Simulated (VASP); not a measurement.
HgH3Pb:

```xyz
5
Lattice="3.9901 0.0000 0.0000 0.0000 3.9901 0.0000 0.0000 0.0000 4.0083" Properties=species:S:1:pos:R:3 pbc="T T T"
Hg    0.0000    0.0000    0.0000
H     1.9951    1.9951    0.0000
H     1.9951    0.0000    2.0041
H     0.0000    1.9951    2.0041
Pb    1.9951    1.9951    2.0041
```

```yaml
Program: VASP 6.6.1
Task: relaxation of cell and atoms
Functional: PBE
Potentials_or_basis: VASP PAW PBE potentials, release 64 (Hg, H, Pb_d)
Cutoff: 500 eV
k_mesh: 4 × 4 × 4
Occupations: gaussian, width 0.1 eV
Spin: no spin polarisation
```

At the start: pressure 12.6 GPa; volume 12.76 Å³/atom.

Task: How do energy, volume and symmetry change on relaxing?

Result: Over 4 steps the energy falls by 107.0 meV/atom and the volume is 16.03 Å³/atom (+25.6 %); space group Pm-3m (No. 221, to 0.1 Å) before and after.

The path:
```csv
step,energy change (eV),largest force (eV/Å),pressure (GPa),volume (Å³)
1,0.0000,0.0000,12.61,63.82
2,-0.4686,0.0000,3.64,73.55
3,-0.5245,0.0000,-1.18,82.63
4,-0.5350,0.0000,-0.14,80.14
```

Final structure:
```xyz
5
Lattice="4.3026 0.0000 0.0000 0.0000 4.3026 0.0000 0.0000 0.0000 4.3289" Properties=species:S:1:pos:R:3 pbc="T T T"
Hg    0.0000    0.0000    0.0000
H     2.1513    2.1513    0.0000
H     2.1513    0.0000    2.1644
H     0.0000    2.1513    2.1644
Pb    2.1513    2.1513    2.1644
```

Caveat: the k points lie up to 0.37 Å⁻¹ apart in the final cell, too coarse for converged energies and pressures of a metal; the volume moved by over 15 % at a fixed basis, so the end points are rough; an odd number of electrons without spin polarisation forces a metal; a magnetic or distorted state may lie lower.

Cost: the PBE cell relaxation behind this (5 atoms in its input) took 74 s on one MPI rank of Intel Xeon 8481C. Launch command: `mpirun -np 1 vasp_std > vasp.out`. The host was shared, so the time is rough.
